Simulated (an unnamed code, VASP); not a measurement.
# Two plane-wave programs on Lu

```
CELL_PARAMETERS angstrom
-1.86673 1.86673 1.86673
1.86673 -1.86673 1.86673
1.86673 1.86673 -1.86673
ATOMIC_POSITIONS crystal
Lu 0.00000 0.00000 0.00000
```

Alike in both runs: task relaxation of cell and atoms; functional LDA; k mesh 14 × 14 × 14; occupations fermi-dirac, width 0.1 eV; no spin polarisation.

|  | VASP | unnamed code |
| --- | --- | --- |
| version | VASP 6.6.1 | unnamed code |
| potentials or method | VASP PAW PBE potentials, release 64 (Lu) | PAW with the unnamed code's default frozen-core files, scalar-relativistic |
| plane-wave cutoff (eV) | 600 | 420 |
| valence electrons in the cell | 25 | 25 |

```tsv
	VASP	unnamed code	unnamed code less VASP
relaxed volume (Å³/atom)	26.40	26.24	-0.156
relaxed length of the cell vector where the two differ most in proportion (Å)	3.249	3.242	-0.0064
```

VASP's potentials were made for PBE, not for LDA. LDA's correlation is that of Perdew and Zunger in VASP and of Perdew and Wang (1992) in the unnamed code.

Spin-orbit coupling is off throughout.

Cost of the runs:

|  | VASP | unnamed code |
| --- | --- | --- |
| wall time | not given | 11 s |
| run on | 1 core | 1 thread |
| processor | virtual AMD Turin | Arm Neoverse V2 |
| launch command | `mpirun -np 1 vasp_std > vasp.out` | `dft run input.yaml --threads 1 --pin off --max-ram 2048MiB --backend cpu --events-out ev --progress --plain --runs-dir out` |

Each run was timed once on a host shared with other jobs, which can slow it. The unnamed code's time covers its whole relaxation, of 3 steps. The unnamed code was a development build.
